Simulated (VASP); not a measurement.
# LiSi16C16 (a cell with a defect) in VASP: settings compared

The runs below take LiSi16C16 (a cell with a defect) through single point, with PBE, LDA, r2SCAN.

Everything below comes from runs of VASP 6.6.1. Logs are shortened: lines on timing, memory, paths and dates and some standing lists are left out, and cuts for length are marked.

## 1. The cell of the first run

The cell holds a defect, 33 atoms: a = 7.586 Å, b = 7.586 Å, c = 7.586 Å, α = 109.47°, β = 109.47°, γ = 109.47°.

## 2. Single point, PBE

The input, INCAR:

```
PREC = Accurate ; ENCUT = 650
EDIFF = 1E-6 ; ISMEAR = -1
SIGMA = 0.01 ; LREAL = Auto
LASPH = T ; NELM = 120
ALGO = Normal ; ISIF = 2
LWAVE = F ; LCHARG = F
GGA = PE ; NBANDS = 88
NELECT = 130.0 ; GGA_COMPAT = F
```

The input, KPOINTS:

```
Automatic mesh
0
Gamma
  1 1 1
  0.25 0.25 0.25
```

The input, POSCAR:

```
LiSi16C16
1.0
   -4.3797050000      4.3797050000     -4.3797050000
    4.3797050000      4.3797050000      4.3797050000
    4.3797050000     -4.3797050000     -4.3797050000
Si C Li
16 16 1
Direct
   -0.0002896314     -0.0021849645      0.7520666346
   -0.0002899739      0.2491759148      0.5195180954
   -0.0002924855      0.5181378654      0.2505600263
   -0.0002905447      0.7506854914     -0.0007994831
    0.2510717046      0.0020447724      0.5019218189
    0.2686685519      0.2491776273      0.2505626521
    0.2510693072      0.5005365658      0.0034273998
    0.2468434518      0.7476706764      0.7490542171
    0.5012157212     -0.0021845079      0.2505601405
    0.5012150362      0.2491760290     -0.0007994831
    0.4982047878      0.4963107104      0.7490560437
    0.4982034178      0.7476699915      0.4976947077
    0.7307545828     -0.0197780444     -0.0183922205
    0.7483489185      0.2491762573      0.7520666346
    0.7525764863      0.5005370225      0.5019211340
    0.7483481193      0.7506825231      0.2505607113
   -0.0002880331      0.0014303475      0.0028195963
   -0.0002906588      0.2491734032      0.7591641446
   -0.0002888322      0.4969206830      0.4983047945
   -0.0002902022      0.7577819739      0.2505635654
    0.2497119098     -0.0008222015      0.7505632229
    0.2474528536      0.2491779697      0.4983058220
    0.2474533102      0.4969179431      0.2505612821
    0.2497098549      0.7491736316      0.0005598551
    0.4997071721     -0.0008265397      0.5005595126
    0.5083120895      0.2491755723      0.2505608254
    0.4997124236      0.4991765427      0.0005621383
    0.4911110452      0.7405760205      0.7419604745
    0.7519663996      0.0014346857      0.2505635654
    0.7519693678      0.2491770564      0.0028205096
    0.7497083708      0.4991717479      0.7505586563
    0.7497104257      0.7491768281      0.5005620242
   -0.0002848365      0.2491924684      0.2505659628
```

Potentials or basis: VASP PAW PBE potentials, release 64 (Si, C, Li_sv).

Run with:

```bash
cat potpaw_PBE.64/Si/POTCAR potpaw_PBE.64/C/POTCAR potpaw_PBE.64/Li_sv/POTCAR > POTCAR
mpirun -np 1 vasp_std > vasp.out
```

OUTCAR:

```text
PREC = Accurate
   ENCUT = 650
   EDIFF = 1E-6
   ISMEAR = -1
   LREAL = Auto
   LASPH = T
   NELM = 120
   ISIF = 2
   GGA = PE
   NELECT = 130.0

 ion  position               nearest neighbor table
   1  1.000  0.998  0.752-  18 1.89  17 1.89  32 1.90  21 1.90   2 3.00   4 3.06   8 3.08  15 3.08
                             6 3.09  13 3.09  10 3.11  16 3.11   5 3.11  12 3.11   7 3.11  14 3.11
   2  1.000  0.249  0.520-  18 1.82  22 1.94  29 1.94  19 1.94  33 2.04   7 3.00   1 3.00  14 3.00
                             5 3.09  16 3.09   9 3.09  15 3.09  11 3.09   8 3.09
   3  1.000  0.518  0.251-  20 1.82  30 1.94  19 1.94  23 1.94  33 2.04  16 3.00   5 3.00   4 3.00
                            15 3.09  10 3.09  14 3.09   8 3.09   7 3.09  12 3.09
   4  1.000  0.751  0.999-  20 1.89  17 1.89  24 1.90  31 1.90   3 3.00   1 3.06  15 3.08   8 3.08
                            13 3.09   6 3.09  11 3.11   9 3.11   7 3.11  14 3.11   5 3.11  16 3.11
   5  0.251  0.002  0.502-  20 1.89  22 1.89  25 1.90  21 1.90   3 3.00  11 3.06  14 3.08  10 3.08
                             6 3.09   2 3.09   9 3.11   1 3.11  12 3.11   8 3.11   4 3.11  16 3.11
   6  0.269  0.249  0.251-  26 1.82  23 1.94  22 1.94  17 1.94  33 2.04  15 3.00  10 3.00   9 3.00
                             5 3.09   4 3.09  12 3.09  11 3.09   7 3.09   1 3.09
   7  0.251  0.501  0.003-  18 1.89  23 1.89  24 1.90  27 1.90   2 3.00  12 3.06  16 3.08   9 3.08
                             6 3.09   3 3.09  10 3.11  11 3.11   8 3.11   4 3.11  14 3.11   1 3.11
   8  0.247  0.748  0.749-  28 1.89  19 1.89  21 1.90  24 1.90  13 3.00  15 3.06   1 3.08   4 3.08
                             3 3.09   2 3.09  10 3.11   9 3.11   5 3.11   7 3.11  12 3.11  11 3.11
   9  0.501  0.998  0.251-  26 1.89  29 1.89  24 1.90  25 1.90   6 3.00  16 3.06   7 3.08  12 3.08
[... 17 lines left out ...]
  19  1.000  0.497  0.498-   8 1.89  15 1.89   2 1.94   3 1.94  33 2.17
  20  1.000  0.758  0.251-   3 1.82  16 1.89   5 1.89   4 1.89
  21  0.250  0.999  0.751-  10 1.90   8 1.90   1 1.90   5 1.90
  22  0.247  0.249  0.498-   5 1.89  11 1.89   2 1.94   6 1.94  33 2.17
  23  0.247  0.497  0.251-  12 1.89   7 1.89   6 1.94   3 1.94  33 2.17
  24  0.250  0.749  0.001-   7 1.90   8 1.90   9 1.90   4 1.90
  25  0.500  0.999  0.501-   5 1.90  12 1.90   9 1.90  14 1.90
  26  0.508  0.249  0.251-   6 1.82   9 1.89  10 1.89  15 1.89
  27  0.500  0.499  0.001-  16 1.90  10 1.90  11 1.90   7 1.90
  28  0.491  0.741  0.742-  13 1.82  12 1.89  11 1.89   8 1.89
  29  0.752  0.001  0.251-   9 1.89  16 1.89   2 1.94  13 1.94  33 2.17
  30  0.752  0.249  0.003-  14 1.89  10 1.89  13 1.94   3 1.94  33 2.17
  31  0.750  0.499  0.751-  14 1.90  15 1.90  11 1.90   4 1.90
  32  0.750  0.749  0.501-   1 1.90  15 1.90  12 1.90  16 1.90
  33  1.000  0.249  0.251-   3 2.04   2 2.04   6 2.04  13 2.04  23 2.17  19 2.17  30 2.17  22 2.17
                            29 2.17  17 2.17

  LATTYP: Found a body centered cubic cell.
 ALAT       =     8.7594100000

  Lattice vectors:

 A1 = (  -4.3797050000,   4.3797050000,  -4.3797050000)
 A2 = (   4.3797050000,   4.3797050000,   4.3797050000)
 A3 = (   4.3797050000,  -4.3797050000,  -4.3797050000)

Analysis of symmetry for initial positions (statically):
=====================================================================
 Subroutine PRICEL returns:
 Original cell was already a primitive cell.

 Routine SETGRP: Setting up the symmetry group for a
 body centered cubic supercell.

 Subroutine GETGRP returns: Found  2 space group operations
 (whereof  1 operations were pure point group operations)
 out of a pool of 48 trial point group operations.

The static configuration has the point symmetry C_1 .
 The point group associated with its full space group is C_1h.

Analysis of symmetry for dynamics (positions and initial velocities):
=====================================================================
 Subroutine PRICEL returns:
 Original cell was already a primitive cell.

 Routine SETGRP: Setting up the symmetry group for a
 body centered cubic supercell.

 Subroutine GETGRP returns: Found  2 space group operations
 (whereof  1 operations were pure point group operations)
 out of a pool of 48 trial point group operations.

The dynamic configuration has the point symmetry C_1 .
 The point group associated with its full space group is C_1h.

 Subroutine INISYM returns: Found  2 space group operations
 (whereof  1 operations are pure point group operations),
 and found     1 'primitive' translations

----------------------------------------------------------------------------------------

                                     Primitive cell
[... 81 lines left out ...]

----------------------------------------------------------------------------------------

 KPOINTS: Automatic mesh

Automatic generation of k-mesh.
 Grid dimensions read from file:
 generate k-points for:    1    1    1

 Generating k-lattice:

  Cartesian coordinates                     Fractional coordinates (reciprocal lattice)
     0.000000000  0.114162940 -0.114162940     1.000000000  0.000000000  0.000000000
     0.114162940  0.114162940  0.000000000     0.000000000  1.000000000  0.000000000
     0.114162940  0.000000000 -0.114162940     0.000000000  0.000000000  1.000000000

  Length of vectors
     0.161450778  0.161450778  0.161450778

  Shift w.r.t. Gamma in fractional coordinates (k-lattice)
     0.250000000  0.250000000  0.250000000

 Subroutine IBZKPT returns following result:
 ===========================================

 Found      1 irreducible k-points:

 Following reciprocal coordinates:
            Coordinates               Weight
  0.250000  0.250000  0.250000      2.000000
   k-points           NKPTS =      1   k-points in BZ     NKDIM =      1   number of bands    NBANDS=     88
   number of dos      NEDOS =    301   number of ions     NIONS =     33
   total plane-waves  NPLWV = 262144
   dimension x,y,z NGX =    64 NGY =   64 NGZ =   64
   dimension x,y,z NGXF=   128 NGYF=  128 NGZF=  128
   ions per type =              16  16   1
   NGX,Y,Z   is equivalent  to a cutoff of  14.03, 14.03, 14.03 a.u.
   NGXF,Y,Z  is equivalent  to a cutoff of  28.05, 28.05, 28.05 a.u.
 SYSTEM =  unknown system
   PREC   = accura    normal or accurate (medium, high low for compatibility)
   ISTART =      0    job   : 0-new  1-cont  2-samecut
   ICHARG =      2    charge: 1-file 2-atom 10-const
   ISPIN  =      1    spin polarized calculation?
   LNONCOLLINEAR =      F non collinear calculations
   LSORBIT =      F    spin-orbit coupling
   LASPH  =      T    aspherical Exc in radial PAW
   ENCUT  =  650.0 eV  47.77 Ry    6.91 a.u.  15.77 15.77 15.77*2*pi/ulx,y,z
   NELM   =    120;   NELMIN=  2; NELMDL= -5     # of ELM steps
   EDIFF  = 0.1E-05   stopping-criterion for ELM
   LREAL  =      T    real-space projection
   EDIFFG = 0.1E-04   stopping-criterion for IOM
   NSW    =      0    number of steps for IOM
   IBRION =     -1    ionic relax: 0-MD 1-quasi-New 2-CG
   NFREE  =      0    steps in history (QN), initial steepest desc. (CG)
   ISIF   =      2    stress and relaxation
   ISYM   =      2    0-nonsym 1-usesym 2-fastsym
   POTIM  = 0.5000    time-step for ionic-motion
   TEBEG  =    0.0;   TEEND  =   0.0 temperature during run
   PSTRESS=    0.0 pullay stress
   NELECT =     130.0000    total number of electrons
   NUPDOWN=      -1.0000    fix difference up-down
   EMIN   =  10.00;   EMAX   =-10.00  energy-range for DOS
   EFERMI =   0.00;   METHOD = LEGACY
   ISMEAR =    -1;   SIGMA  =   0.01  broadening in eV -4-tet -1-fermi 0-gaus
   EFERMI_NEDOS =   21; number of points for ismear=-14 and -15
   IALGO  =     38    algorithm
   IMIX   =      4    mixing-type and parameters
     AMIX     =   0.40;   BMIX     =  1.00
     AMIX_MAG =   1.60;   BMIX_MAG =  1.00
  volume/ion in A,a.u.               =      10.18        68.72
  Fermi-wavevector in a.u.,A,eV,Ry     =   1.192864  2.254187 19.360078  1.422926
  Thomas-Fermi vector in A             =   2.328892
   LORBIT       =      0    0 simple, 1 ext, 2 COOP (PROOUT), +10 PAW based schemes
   GGA     = PE    functional components
   LHFCALC =     F    Hartree Fock is set to
   AEXX    =    0.0000 exact exchange contribution
   IVDW    =     0    specifies the selected vdW correction
   LEPSILON=     F    determine dielectric tensor
   LRPA    =     F    only Hartree local field effects (RPA)
 non-spin polarized calculation
  energy-cutoff  :      650.00
  volume of cell :      336.04
 maximum number of plane-waves:     12644
 NGX is ok and might be reduce to    64

 number of electron     129.9999998 magnetization

 Free energy of the ion-electron system (eV)
  ---------------------------------------------------
  ext. energy  EPLUGINS =         0.00000000
  ---------------------------------------------------
  free energy    TOTEN  =      -247.79431249 eV

  energy without entropy =     -247.79431249  energy(sigma->0) =     -247.79431249

 E-fermi :   7.8088     XC(G=0): -11.3168

 val. band max:        7.5563406527   @ k =   0.2500   0.2500   0.2500
 cond. band min:      11.5432675288   @ k =   0.2500   0.2500   0.2500
 fundamental gap:      3.9869268761
 Fermi energy:         7.8088280809

 k-point     1 :       0.2500    0.2500    0.2500
  band No.  band energies     occupation
      1     -37.7085      2.00000
      2      -6.0142      2.00000
      3      -6.0141      2.00000
      4      -6.0140      2.00000
      5      -5.9483      2.00000
      6      -3.4384      2.00000
[... 69 lines left out ...]
     76      11.7946      0.00000
     77      12.8207      0.00000
 [bands above 77 left out]

------------------------ aborting loop because EDIFF is reached ----------------------------------------

  FORCE on cell =-STRESS in cart. coord.  units (eV):
  Direction    XX          YY          ZZ          XY          YZ          ZX
  --------------------------------------------------------------------------------------
  -------------------------------------------------------------------------------------
  Total       -3.9843166     -3.9843166     -3.9859288      0.0012825     -0.0018502     -0.0018503
  in kB      -18.9963366    -18.9963366    -19.0040234      0.0061147     -0.0088216     -0.0088216
  external PRESSURE =     -18.9988989 kB  Pullay stress =       0.0000000 kB

 VOLUME and BASIS-vectors are now :
 -----------------------------------------------------------------------------
  energy-cutoff  :      650.00
  volume of cell :      336.04
      direct lattice vectors                 reciprocal lattice vectors
    -4.379705000  4.379705000 -4.379705000     0.000000000  0.114162940 -0.114162940
     4.379705000  4.379705000  4.379705000     0.114162940  0.114162940  0.000000000
     4.379705000 -4.379705000 -4.379705000     0.114162940  0.000000000 -0.114162940

 POSITION                                       TOTAL-FORCE (eV/Angst)
 -----------------------------------------------------------------------------------
      3.28553      5.45474     -3.30213         0.001636      0.001202      0.002371
     -1.01178      3.19442     -5.56245         0.011404     -0.011674     -0.011973
     -1.01175      5.55034     -3.20651         0.007752      0.007752      0.009051
      3.28555      3.29001     -5.46685         0.002084     -0.003786     -0.003662
      1.10760     -1.08969     -3.28893        -0.004245     -0.004245      0.002537
      1.01203      1.17062     -1.18276        -0.011674      0.011404     -0.011973
[... 25 lines left out ...]
      2.18998      4.37237     -2.19465        -0.000612     -0.000493     -0.000286
     -2.18966      4.37244     -4.38447         0.003548      0.003548      0.003888
 -----------------------------------------------------------------------------------
    total drift:                               -0.008831      0.019642      0.000958

  FREE ENERGIE OF THE ION-ELECTRON SYSTEM (eV)
  ---------------------------------------------------
  free  energy   TOTEN  =      -247.7943124900 eV

  energy  without entropy=     -247.7943124900  energy(sigma->0) =     -247.79431249
```

It took 3.2 min on 1 thread of Intel Xeon 8481C, shared host; peak memory 0.53 GiB.

Results:

```
Free energy   : -247.7943 eV
Largest force : 0.020 eV/Å
```

Forces on the atoms (eV/Å):
```
Si   0.002  0.001  0.002
Si   0.011 -0.012 -0.012
Si   0.008  0.008  0.009
Si   0.002 -0.004 -0.004
Si  -0.004 -0.004  0.003
Si  -0.012  0.011 -0.012
Si  -0.003  0.000  0.004
Si   0.000  0.005 -0.003
Si   0.001  0.002  0.002
Si   0.005 -0.002 -0.001
Si   0.002  0.002  0.000
Si   0.005  0.000 -0.003
Si  -0.012 -0.012  0.011
Si  -0.002  0.005 -0.001
Si   0.000 -0.003  0.004
Si  -0.004  0.002 -0.004
C   -0.011  0.000  0.000
C   -0.003  0.003  0.003
C    0.012  0.000  0.000
C   -0.002 -0.002 -0.002
C   -0.001 -0.001  0.000
C    0.000  0.000 -0.011
C    0.000  0.012  0.000
C    0.000 -0.001  0.000
C   -0.001 -0.001  0.000
C    0.003 -0.003  0.003
C    0.000  0.000  0.000
C    0.002  0.002 -0.002
C    0.000 -0.011  0.000
C    0.000  0.000  0.012
C    0.000  0.000  0.000
C   -0.001  0.000  0.000
Li   0.004  0.004  0.004
```

Caveat: the k points lie up to 1.01 Å⁻¹ apart, too coarse for converged energies, forces and pressures; the cell carries a net charge on a neutralising background, which shifts energy and pressure; the cell is charged against a uniform background, so pressure and absolute levels hang on convention.

(Continued in part 2 of 2.)
